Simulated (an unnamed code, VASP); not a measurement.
## Two plane-wave programs on Al

File POSCAR:

```
Al
1.0
    0.0000000000      1.8544925768      2.4108403498
    1.8544925768      0.0000000000      2.4108403498
    1.8544925768      1.8544925768      0.0000000000
Al
1
Direct
    0.0000000000      0.0000000000      0.0000000000
```

File INCAR.step1:

```
SYSTEM = Al
PREC     = Accurate       ! precision mode
ENCUT    = 520            ! plane-wave cutoff, eV
ISMEAR   = 0              ! smearing method
SIGMA    = 0.2            ! smearing width, eV
LREAL    = .False.        ! projectors in reciprocal space
LASPH    = .True.         ! aspherical terms in the spheres
NELM     = 80             ! most SCF steps
NBANDS   = 8              ! bands
GGA      = PE             ! functional
ALGO     = Normal         ! electronic algorithm
EDIFF    = 1E-4           ! SCF threshold, eV
LWAVE    = .True.         ! write WAVECAR
LCHARG   = .False.        ! write CHGCAR
```

Contents of INCAR.step2:

```
SYSTEM = Al
PREC     = Accurate       ! precision mode
ENCUT    = 520            ! plane-wave cutoff, eV
EDIFF    = 1E-6           ! SCF threshold, eV
ISMEAR   = 0              ! smearing method
SIGMA    = 0.2            ! smearing width, eV
LREAL    = .False.        ! projectors in reciprocal space
LASPH    = .True.         ! aspherical terms in the spheres
NELM     = 80             ! most SCF steps
ALGO     = Normal         ! electronic algorithm
ISIF     = 2              ! what is computed and relaxed
LWAVE    = .False.        ! write WAVECAR
LCHARG   = .False.        ! write CHGCAR
METAGGA  = R2SCAN         ! meta-GGA
LMIXTAU  = .True.       
NBANDS   = 8              ! bands
ISTART   = 1
```

File KPOINTS:

```
Automatic mesh
0
Gamma
  22 22 22
  0 0 0
```

Input for the unnamed code:

```yaml
crystal:
  lattice:
    - [0.0, 1.8544925768, 2.4108403498]
    - [1.8544925768, 0.0, 2.4108403498]
    - [1.8544925768, 1.8544925768, 0.0]
  atoms:
    - { symbol: Al, position: [0.0, 0.0, 0.0] }
basis:
  ecutwfc: 500
kpoints:
  mp_grid: { grid: [22, 22, 22] }
hamiltonian:
  xc: r2scan
scf:
  occupations: { method: gaussian, width: 0.2 }
output:
  forces: true
  stress: true
  eigenvalues: true
```

Alike in both runs: task single point; functional r2SCAN; k mesh 22 × 22 × 22; occupations gaussian, width 0.2 eV; no spin polarisation.

|  | VASP | unnamed code |
| --- | --- | --- |
| version | VASP 6.6.1 | unnamed code |
| potentials or method | VASP PAW PBE potentials, release 64 (Al) | scalar-relativistic, plane waves, PAW |
| plane-wave cutoff (eV) | 520 | 500 |
| valence electrons in the cell | 3 | 3 |

VASP gave:

| Quantity | Value |
| --- | --- |
| gap on the k mesh at the Fermi level (eV) | none |
| pressure (GPa) | 2.1 |
| traceless stress, the component that is largest in VASP (GPa) | -14.50 |

Question: What did the unnamed code give for the same quantities?

Answer: gap on the k mesh at the Fermi level (eV): none; pressure (GPa): 2.4; traceless stress, the component that is largest in VASP (GPa): -14.54.

VASP's potentials were made for PBE, not for r2SCAN. A gap of «none» marks a metal or a gap that the smearing closes. The functional is the same, so the differences come from potentials, cutoffs and numerics.

Cost of the runs:

- unnamed code: 17 s of wall time on 1 thread of an Intel Xeon at 2.5 GHz (Skylake/Cascade Lake), started by `dft run input.yaml --threads 1 --pin off --max-ram 2560MiB --backend cpu --events-out ev --progress --plain --runs-dir out`.

Each run was timed once on a shared host, so it is rough. A time includes anything else that the run computed. The unnamed code was a development build.
